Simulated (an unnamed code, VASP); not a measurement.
Two plane-wave programs on Yb

```
Yb
1.0
     0.00000    2.71567    2.74310
     2.71567    0.00000    2.74310
     2.71567    2.71567    0.00000
Yb
1
Direct
  0.00000 0.00000 0.00000
```

Alike in both runs: functional PBE; k mesh 7 × 7 × 7; occupations fermi-dirac, width 0.05 eV; collinear spin.

|  | VASP | unnamed code |
| --- | --- | --- |
| version | VASP 6.6.1 | unnamed code |
| potentials or method | VASP PAW PBE potentials, release 64 (Yb) | unnamed-code PAW |
| plane-wave cutoff (eV) | 520 | 420 |
| valence electrons in the cell | 24 | 24 |
| task | single point | band structure |

The unnamed code gave:

| Item | Value |
| --- | --- |
| gap on the k mesh at the Fermi level (eV) | none |
| pressure (GPa) | -1.9 |
| net moment per atom (μB) | 0.00 |

Problem. Estimate VASP's values.

Solution. gap on the k mesh at the Fermi level (eV): none; pressure (GPa): -2.7; net moment per atom (μB): 0.00.

A gap of «none» marks a metal or a gap that the smearing closes.

Spin-orbit coupling is off throughout.

Run times:

|  | VASP | unnamed code |
| --- | --- | --- |
| wall time | not given | 6.2 s |
| run on | 1 core | 2 threads |
| processor | Intel Xeon 6975P-C (Granite Rapids) | Arm Neoverse V1 |
| launch command | `mpirun -np 1 vasp_std > vasp.out` | `dft run input.yaml --threads 2 --pin off --max-ram 5632MiB --backend cpu --events-out ev --progress --plain --runs-dir out` |

Each run was timed once on a host shared with other jobs, which can slow it. A run may also have computed things that aren't shown. The unnamed code was a development build. These times show the scale of the cost.
